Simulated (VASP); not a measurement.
# Fe2O3 (Pn-3m) in VASP: a series of runs

Fe2O3 is run at these levels: PBE; tasks: single point.

Program: VASP 6.6.1. These are calculated values, not measurements. Logs are shortened: lines on timing, memory, paths and dates and some standing lists are left out, and cuts for length are marked.

**1. The cell of the first run**

Symmetry: Pn-3m, No. 224, cubic system. The conventional cell has a = 4.584 Å, b = 4.584 Å, c = 4.584 Å, α = 90.00°, β = 90.00°, γ = 90.00°. Fe (site symmetry -3m) has 6 O at 1.98 Å within 2.6 Å. Within 2.6 Å of O (site symmetry -42m) lie 4 Fe at 1.98 Å and 4 O at 2.29 Å.

**2. Single point, PBE**

INCAR

```
SYSTEM = Fe2O3
PREC = Accurate ; ENCUT = 520
EDIFF = 1E-7 ; ISMEAR = -1
SIGMA = 0.06122561905347299 ; LREAL = .False.
LASPH = .True. ; NELM = 60
ALGO = Normal ; ISIF = 2
LWAVE = .False. ; LCHARG = .False.
GGA = PE ; NBANDS = 45
```

KPOINTS

```
Automatic mesh
0
Gamma
  12 12 12
  0 0 0
```

POSCAR

```
Fe2O3
1.0
    4.5838209668      0.0000000000      0.0000000000
    0.0000000000      4.5838209668      0.0000000000
    0.0000000000      0.0000000000      4.5838209668
Fe O
4 6
Direct
    0.2500000000      0.2500000000      0.2500000000
    0.7500000000      0.7500000000      0.2500000000
    0.7500000000      0.2500000000      0.7500000000
    0.2500000000      0.7500000000      0.7500000000
    0.5000000000      0.0000000000      0.0000000000
    0.0000000000      0.5000000000      0.0000000000
    0.0000000000      0.0000000000      0.5000000000
    0.5000000000      0.5000000000      0.0000000000
    0.5000000000      0.0000000000      0.5000000000
    0.0000000000      0.5000000000      0.5000000000
```

Potentials or basis: VASP PAW PBE potentials, release 64 (Fe, O).

Command:

```console
cat potpaw_PBE.64/Fe/POTCAR potpaw_PBE.64/O/POTCAR > POTCAR
mpirun -np 1 vasp_std > vasp.out
```

OUTCAR:

```text
SYSTEM = Fe2O3
   PREC = Accurate
   ENCUT = 520
   EDIFF = 1E-7
   ISMEAR = -1
   LREAL = .False.
   LASPH = .True.
   NELM = 60
   ISIF = 2
   GGA = PE

 ion  position               nearest neighbor table
   1  0.250  0.250  0.250-   5 1.98   6 1.98   7 1.98   8 1.98   9 1.98  10 1.98
   2  0.750  0.750  0.250-   5 1.98   6 1.98   7 1.98   8 1.98   9 1.98  10 1.98
   3  0.750  0.250  0.750-   5 1.98   6 1.98   7 1.98   8 1.98   9 1.98  10 1.98
   4  0.250  0.750  0.750-   5 1.98   6 1.98   7 1.98   8 1.98   9 1.98  10 1.98
   5  0.500  0.000  0.000-   1 1.98   2 1.98   3 1.98   4 1.98
   6  0.000  0.500  0.000-   1 1.98   2 1.98   3 1.98   4 1.98
   7  0.000  0.000  0.500-   1 1.98   2 1.98   3 1.98   4 1.98
   8  0.500  0.500  0.000-   1 1.98   2 1.98   3 1.98   4 1.98
   9  0.500  0.000  0.500-   1 1.98   2 1.98   3 1.98   4 1.98
  10  0.000  0.500  0.500-   1 1.98   2 1.98   3 1.98   4 1.98

  LATTYP: Found a simple cubic cell.
 ALAT       =     4.5838209668

  Lattice vectors:

 A1 = (   4.5838209668,   0.0000000000,   0.0000000000)
 A2 = (   0.0000000000,   4.5838209668,   0.0000000000)
 A3 = (   0.0000000000,   0.0000000000,   4.5838209668)

Analysis of symmetry for initial positions (statically):
=====================================================================
 Subroutine PRICEL returns:
 Original cell was already a primitive cell.

 Routine SETGRP: Setting up the symmetry group for a
 simple cubic supercell.

 Subroutine GETGRP returns: Found 48 space group operations
 (whereof 24 operations were pure point group operations)
 out of a pool of 48 trial point group operations.

The static configuration has the point symmetry T_d .
 The point group associated with its full space group is O_h .

Analysis of symmetry for dynamics (positions and initial velocities):
=====================================================================
 Subroutine PRICEL returns:
 Original cell was already a primitive cell.

 Routine SETGRP: Setting up the symmetry group for a
 simple cubic supercell.

 Subroutine GETGRP returns: Found 48 space group operations
 (whereof 24 operations were pure point group operations)
 out of a pool of 48 trial point group operations.

The dynamic configuration has the point symmetry T_d .
 The point group associated with its full space group is O_h .

 Subroutine INISYM returns: Found 48 space group operations
 (whereof 24 operations are pure point group operations),
 and found     1 'primitive' translations

----------------------------------------------------------------------------------------

                                     Primitive cell

  volume of cell :      96.3126

  direct lattice vectors                    reciprocal lattice vectors
     4.583820967  0.000000000  0.000000000     0.218158608  0.000000000  0.000000000
     0.000000000  4.583820967  0.000000000     0.000000000  0.218158608  0.000000000
     0.000000000  0.000000000  4.583820967     0.000000000  0.000000000  0.218158608

  length of vectors
     4.583820967  4.583820967  4.583820967     0.218158608  0.218158608  0.218158608

  position of ions in fractional coordinates (direct lattice)
     0.250000000  0.250000000  0.250000000
     0.750000000  0.750000000  0.250000000
     0.750000000  0.250000000  0.750000000
     0.250000000  0.750000000  0.750000000
     0.500000000  0.000000000  0.000000000
     0.000000000  0.500000000  0.000000000
     0.000000000  0.000000000  0.500000000
     0.500000000  0.500000000  0.000000000
     0.500000000  0.000000000  0.500000000
     0.000000000  0.500000000  0.500000000

  ion indices of the primitive-cell ions
   primitive index   ion index
                 1           1
                 2           2
                 3           3
                 4           4
                 5           5
                 6           6
                 7           7
                 8           8
                 9           9
                10          10

----------------------------------------------------------------------------------------

 KPOINTS: Automatic mesh

Automatic generation of k-mesh.
 Grid dimensions read from file:
 generate k-points for:   12   12   12

 Generating k-lattice:

  Cartesian coordinates                     Fractional coordinates (reciprocal lattice)
     0.018179884  0.000000000  0.000000000     0.083333333  0.000000000  0.000000000
     0.000000000  0.018179884  0.000000000     0.000000000  0.083333333  0.000000000
     0.000000000  0.000000000  0.018179884     0.000000000  0.000000000  0.083333333

  Length of vectors
     0.018179884  0.018179884  0.018179884

  Shift w.r.t. Gamma in fractional coordinates (k-lattice)
     0.000000000  0.000000000  0.000000000

 Subroutine IBZKPT returns following result:
 ===========================================

 Found     84 irreducible k-points:

 Following reciprocal coordinates:
            Coordinates               Weight
  0.000000  0.000000  0.000000      1.000000
  0.083333  0.000000  0.000000      6.000000
  0.166667  0.000000  0.000000      6.000000
  0.250000  0.000000  0.000000      6.000000
  0.333333  0.000000  0.000000      6.000000
  0.416667  0.000000  0.000000      6.000000
[... 16 lines left out ...]
  0.333333  0.333333  0.000000     12.000000
  0.416667  0.333333  0.000000     24.000000
 [... further k-points ...]
   k-points           NKPTS =     84   k-points in BZ     NKDIM =     84   number of bands    NBANDS=     45
   number of dos      NEDOS =    301   number of ions     NIONS =     10
   total plane-waves  NPLWV =  46656
   dimension x,y,z NGX =    36 NGY =   36 NGZ =   36
   dimension x,y,z NGXF=    72 NGYF=   72 NGZF=   72
   ions per type =               4   6
   NGX,Y,Z   is equivalent  to a cutoff of  13.06, 13.06, 13.06 a.u.
   NGXF,Y,Z  is equivalent  to a cutoff of  26.11, 26.11, 26.11 a.u.
 SYSTEM =  Fe2O3
   PREC   = accura    normal or accurate (medium, high low for compatibility)
   ISTART =      0    job   : 0-new  1-cont  2-samecut
   ICHARG =      2    charge: 1-file 2-atom 10-const
   ISPIN  =      1    spin polarized calculation?
   LNONCOLLINEAR =      F non collinear calculations
   LSORBIT =      F    spin-orbit coupling
   LASPH  =      T    aspherical Exc in radial PAW
   ENCUT  =  520.0 eV  38.22 Ry    6.18 a.u.   8.52  8.52  8.52*2*pi/ulx,y,z
   NELM   =     60;   NELMIN=  2; NELMDL= -5     # of ELM steps
   EDIFF  = 0.1E-06   stopping-criterion for ELM
   LREAL  =      F    real-space projection
   EDIFFG = 0.1E-05   stopping-criterion for IOM
   NSW    =      0    number of steps for IOM
   IBRION =     -1    ionic relax: 0-MD 1-quasi-New 2-CG
   NFREE  =      0    steps in history (QN), initial steepest desc. (CG)
   ISIF   =      2    stress and relaxation
   ISYM   =      2    0-nonsym 1-usesym 2-fastsym
   POTIM  = 0.5000    time-step for ionic-motion
   TEBEG  =    0.0;   TEEND  =   0.0 temperature during run
   PSTRESS=    0.0 pullay stress
   NELECT =      68.0000    total number of electrons
   NUPDOWN=      -1.0000    fix difference up-down
   EMIN   =  10.00;   EMAX   =-10.00  energy-range for DOS
   EFERMI =   0.00;   METHOD = LEGACY
   ISMEAR =    -1;   SIGMA  =   0.06  broadening in eV -4-tet -1-fermi 0-gaus
   EFERMI_NEDOS =   21; number of points for ismear=-14 and -15
   IALGO  =     38    algorithm
   IMIX   =      4    mixing-type and parameters
     AMIX     =   0.40;   BMIX     =  1.00
     AMIX_MAG =   1.60;   BMIX_MAG =  1.00
  volume/ion in A,a.u.               =       9.63        64.99
  Fermi-wavevector in a.u.,A,eV,Ry     =   1.457751  2.754751 28.912916  2.125039
  Thomas-Fermi vector in A             =   2.574516
   LORBIT       =      0    0 simple, 1 ext, 2 COOP (PROOUT), +10 PAW based schemes
   GGA     = PE    functional components
   LHFCALC =     F    Hartree Fock is set to
   AEXX    =    0.0000 exact exchange contribution
   IVDW    =     0    specifies the selected vdW correction
   LEPSILON=     F    determine dielectric tensor
   LRPA    =     F    only Hartree local field effects (RPA)
 non-spin polarized calculation
  energy-cutoff  :      520.00
  volume of cell :       96.31
 maximum number of plane-waves:      2624
 NGX is ok and might be reduce to    36
   NGX = 17   NGY = 17   NGZ = 17

 number of electron      67.9999995 magnetization

 Free energy of the ion-electron system (eV)
  ---------------------------------------------------
  ext. energy  EPLUGINS =         0.00000000
  ---------------------------------------------------
  free energy    TOTEN  =       -70.26867789 eV

  energy without entropy =      -70.09092253  energy(sigma->0) =      -70.17980021

 E-fermi :   4.2624     XC(G=0): -11.8962

 val. band max:        4.2613651903   @ k =   0.4167   0.3333   0.0000
 cond. band min:       4.2650209144   @ k =   0.5000   0.5000   0.3333
 fundamental gap:      0.0036557241
 Fermi energy:         4.2623532216

 k-point     1 :       0.0000    0.0000    0.0000
  band No.  band energies     occupation
      1     -16.2358      2.00000
      2     -14.7388      2.00000
      3     -14.7388      2.00000
      4     -13.6226      2.00000
      5     -13.6226      2.00000
      6     -12.6650      2.00000
[... 37 lines left out ...]
     44       6.8618      0.00000
     45       7.9902      0.00000

 k-point     2 :       0.0833    0.0000    0.0000
  band No.  band energies     occupation
      1     -16.2119      2.00000
      2     -14.7644      2.00000
      3     -14.7229      2.00000
      4     -13.6454      2.00000
      5     -13.6123      2.00000
      6     -12.6938      2.00000
[... 37 lines left out ...]
     44       6.8325      0.00000
     45       8.1368      0.00000

 k-point     3 :       0.1667    0.0000    0.0000
  band No.  band energies     occupation
      1     -16.1418      2.00000
      2     -14.8398      2.00000
      3     -14.6752      2.00000
      4     -13.7117      2.00000
      5     -13.5817      2.00000
      6     -12.7733      2.00000
[... 997 lines left out ...]
     44       6.6833      0.00000
     45      10.3992      0.00000

 k-point    24 :       0.4167    0.3333    0.0000
  band No.  band energies     occupation
      1     -15.4203      2.00000
      2     -15.1351      2.00000
      3     -14.4896      2.00000
      4     -14.2277      2.00000
      5     -13.5545      2.00000
      6     -13.4159      2.00000
[... 37 lines left out ...]
     44       6.6519      0.00000
     45      10.6802      0.00000

 [... further k-points ...]
[... 5 lines left out ...]
  --------------------------------------------------------------------------------------
  -------------------------------------------------------------------------------------
  Total       -6.7164825     -6.7164825     -6.7164825      0.0000000      0.0000000      0.0000000
  in kB     -111.7299300   -111.7299300   -111.7299300      0.0000000      0.0000000      0.0000000
  external PRESSURE =    -111.7299300 kB  Pullay stress =       0.0000000 kB

 VOLUME and BASIS-vectors are now :
 -----------------------------------------------------------------------------
  energy-cutoff  :      520.00
  volume of cell :       96.31
      direct lattice vectors                 reciprocal lattice vectors
     4.583820967  0.000000000  0.000000000     0.218158608  0.000000000  0.000000000
     0.000000000  4.583820967  0.000000000     0.000000000  0.218158608  0.000000000
     0.000000000  0.000000000  4.583820967     0.000000000  0.000000000  0.218158608

 POSITION                                       TOTAL-FORCE (eV/Angst)
 -----------------------------------------------------------------------------------
      1.14596      1.14596      1.14596         0.000000     -0.000000     -0.000000
      3.43787      3.43787      1.14596        -0.000000      0.000000      0.000000
      3.43787      1.14596      3.43787         0.000000      0.000000      0.000000
      1.14596      3.43787      3.43787        -0.000000      0.000000      0.000000
      2.29191      0.00000      0.00000        -0.000000     -0.000000     -0.000000
      0.00000      2.29191      0.00000         0.000000     -0.000000      0.000000
      0.00000      0.00000      2.29191        -0.000000     -0.000000     -0.000000
      2.29191      2.29191      0.00000         0.000000     -0.000000     -0.000000
      2.29191      0.00000      2.29191         0.000000     -0.000000     -0.000000
      0.00000      2.29191      2.29191         0.000000      0.000000     -0.000000
 -----------------------------------------------------------------------------------
    total drift:                               -0.000000      0.000000     -0.000000

  FREE ENERGIE OF THE ION-ELECTRON SYSTEM (eV)
  ---------------------------------------------------
  free  energy   TOTEN  =       -70.2686778864 eV

  energy  without entropy=      -70.0909225279  energy(sigma->0) =      -70.17980021
```

Run time: 18 min. Hardware: 1 thread of AMD EPYC, shared host; peak memory 0.36 GiB.

What came out:

```
Free energy            : -70.2687 eV
Pressure               : -11.2 GPa
Band gap on the k mesh : zero (band 34 reaches 4.57 eV, above the bottom of band 35 at 4.26 eV)
```

Caveat: the run has no spin polarisation; semilocal functionals often make such compounds metallic where correlation or magnetic order opens a gap, which also shifts bond lengths. Spin polarisation is off, so any magnetic state and its effect on volume and gap are missing.

**3. Single point, PBE**

This run uses another cell than the first one, of 8.72 Å³/atom, 0.906 times its volume.

INCAR

```
SYSTEM = Fe2O3
PREC     = Accurate       ! precision mode
ENCUT    = 520            ! plane-wave cutoff, eV
EDIFF    = 1E-6           ! SCF threshold, eV
ISMEAR   = -1             ! smearing method
SIGMA    = 0.06122561905347299 ! smearing width, eV
LREAL    = .False.        ! projectors in reciprocal space
LASPH    = .True.         ! aspherical terms in the spheres
NELM     = 80             ! most SCF steps
ALGO     = Normal         ! electronic algorithm
ISIF     = 2              ! what is computed and relaxed
LWAVE    = .False.        ! write WAVECAR
LCHARG   = .True.         ! write CHGCAR
GGA      = PE             ! functional
LELF     = .True.         ! ELF
LVHAR    = .True.       
NBANDS   = 45             ! bands
```

KPOINTS is that of step 2.

POSCAR: that of step 2 with these lines changed.

```diff
@@ -2,5 +2,5 @@
 1.0
-    4.5838209668      0.0000000000      0.0000000000
-    0.0000000000      4.5838209668      0.0000000000
-    0.0000000000      0.0000000000      4.5838209668
+    4.4348891525      0.0000000000      0.0000000000
+    0.0000000000      4.4348891525      0.0000000000
+    0.0000000000      0.0000000000      4.4348891525
 Fe O
```

Potentials or basis: VASP PAW PBE potentials, release 64 (Fe, O).

Command:

```console
cat potpaw_PBE.64/Fe/POTCAR potpaw_PBE.64/O/POTCAR > POTCAR
mpirun -np 1 vasp_std > vasp.out
```

Run time: 6.5 min. Hardware: 1 thread of Oxide Virtual Turin-like, shared host; peak memory 0.33 GiB.

The run converged. Its results:

```yaml
Free_energy: -70.2759 eV
Pressure: 12.7 GPa
Band_gap_on_the_k_mesh: zero (band 34 reaches 5.78 eV, above the bottom of band 35 at 5.40 eV)
```

Levels at points of the mesh, in eV from the Fermi level:
```tsv
k point	band 30	band 31	band 32	band 33	band 34	band 35	band 36	band 37	band 38	band 39
(0.00, 0.00, 0.00)	-0.67	-0.48	-0.48	-0.48	0.37	0.37	0.37	0.70	0.70	2.58
(0.50, 0.00, 0.00)	-0.56	-0.36	-0.36	0.03	0.03	0.17	0.17	1.22	1.22	2.08
(0.50, 0.50, 0.00)	-0.61	-0.34	-0.34	-0.03	-0.03	0.09	0.09	1.53	1.53	1.81
(0.50, 0.50, 0.50)	-0.87	-0.67	-0.67	-0.67	0.06	0.06	0.06	0.91	0.91	0.91
```

Caveat: the run has no spin polarisation; semilocal functionals often make such compounds metallic where correlation or magnetic order opens a gap, which also shifts bond lengths.

**4. Single point, PBE**

This run uses another cell than the first one, of 8.90 Å³/atom, 0.925 times its volume.

INCAR

```
PREC = Accurate
ENCUT = 520
EDIFF = 1E-6
ISMEAR = -1
SIGMA = 0.06122561905347299
LREAL = False
LASPH = True
NELM = 80
ALGO = Normal
ISIF = 2
LWAVE = False
LCHARG = True
GGA = PE
LELF = True
LVHAR = True
NBANDS = 45
```

KPOINTS

```
regular mesh
0
Gamma
  12 12 12
```

POSCAR: that of step 3 with these lines changed.

```diff
@@ -2,5 +2,5 @@
 1.0
-    4.4348891525      0.0000000000      0.0000000000
-    0.0000000000      4.4348891525      0.0000000000
-    0.0000000000      0.0000000000      4.4348891525
+    4.4654755615      0.0000000000      0.0000000000
+    0.0000000000      4.4654755615      0.0000000000
+    0.0000000000      0.0000000000      4.4654755615
 Fe O
```

Command:

```console
cat potpaw_PBE.64/Fe/POTCAR potpaw_PBE.64/O/POTCAR > POTCAR
mpirun -np 1 vasp_std > vasp.out
```

It took 7.5 min on 1 thread of Oxide Virtual Turin-like, shared host; peak memory 0.33 GiB.

Results (log left out):

```yaml
Free_energy: -70.3884 eV
Pressure: 6.8 GPa
Band_gap_on_the_k_mesh: zero (band 34 reaches 5.52 eV, above the bottom of band 35 at 5.16 eV)
```

Levels at points of the mesh, in eV from the Fermi level:
```
           k point  band 32  band 33  band 34  band 35  band 36  band 37
(0.00, 0.00, 0.00)    -0.47    -0.47     0.35     0.35     0.35     0.64
(0.50, 0.00, 0.00)    -0.35     0.03     0.03     0.17     0.17     1.16
(0.50, 0.50, 0.00)    -0.33    -0.03    -0.03     0.09     0.09     1.48
(0.50, 0.50, 0.50)    -0.64    -0.64     0.06     0.06     0.06     0.86
```

Caveat: the run has no spin polarisation; semilocal functionals often make such compounds metallic where correlation or magnetic order opens a gap, which also shifts bond lengths.

**5. Single point, PBE**

This run uses another cell than the first one, of 9.45 Å³/atom, 0.981 times its volume.

INCAR

```
  ALGO = Normal
  EDIFF = 1E-6
  ENCUT = 520
  GGA = PE
  ISIF = 2
  ISMEAR = -1
  LASPH = True
  LCHARG = True
  LELF = True
  LREAL = False
  LVHAR = True
  LWAVE = False
  NBANDS = 45
  NELM = 100
  PREC = Accurate
  SIGMA = 0.06122561905347299
```

KPOINTS

```
k-points
0
Gamma
  12 12 12
```

POSCAR: that of step 4 with these lines changed.

```diff
@@ -2,5 +2,5 @@
 1.0
-    4.4654755615      0.0000000000      0.0000000000
-    0.0000000000      4.4654755615      0.0000000000
-    0.0000000000      0.0000000000      4.4654755615
+    4.5548086644      0.0000000000      0.0000000000
+    0.0000000000      4.5548086644      0.0000000000
+    0.0000000000      0.0000000000      4.5548086644
 Fe O
```

Command:

```console
cat potpaw_PBE.64/Fe/POTCAR potpaw_PBE.64/O/POTCAR > POTCAR
mpirun -np 1 vasp_std > vasp.out
```

It took 6.9 min on 1 thread of Oxide Virtual Turin-like, shared host; peak memory 0.34 GiB.

Results (log left out):

```
Free energy            : -70.3720 eV
Pressure               : -7.4 GPa
Band gap on the k mesh : zero (band 34 reaches 4.79 eV, above the bottom of band 35 at 4.47 eV)
```

Levels at points of the mesh, in eV from the Fermi level:
```tsv
k point	band 32	band 33	band 34	band 35	band 36	band 37
(0.00, 0.00, 0.00)	-0.42	-0.42	0.32	0.32	0.32	0.51
(0.50, 0.00, 0.00)	-0.33	0.03	0.03	0.15	0.15	1.01
(0.50, 0.50, 0.00)	-0.31	-0.03	-0.03	0.08	0.08	1.35
(0.50, 0.50, 0.50)	-0.58	-0.58	0.05	0.05	0.05	0.71
```

Caveat: the run has no spin polarisation; semilocal functionals often make such compounds metallic where correlation or magnetic order opens a gap, which also shifts bond lengths. With open d or f shells a metallic result of PBE can be an artefact of self-interaction; +U or a hybrid may open a gap.

**6. Summary**

```csv
cell,gap on the mesh (eV),pressure (GPa)
"a = 4.584 Å, 10 atoms",none,-11.2
"a = 4.435 Å, 10 atoms",none,12.7
"a = 4.465 Å, 10 atoms",none,6.8
"a = 4.555 Å, 10 atoms",none,-7.4
```

Alike in all rows: task single point; level PBE; potentials or basis VASP PAW PBE potentials, release 64 (Fe, O); no spin polarisation; k mesh 12 × 12 × 12; cutoff (eV) 520; smearing fermi-dirac 0.0612256 eV.

Caveats: the run has no spin polarisation; semilocal functionals often make such compounds metallic where correlation or magnetic order opens a gap, which also shifts bond lengths.

Total energies depend on the potentials used, so only differences within one code and one set of settings carry meaning.
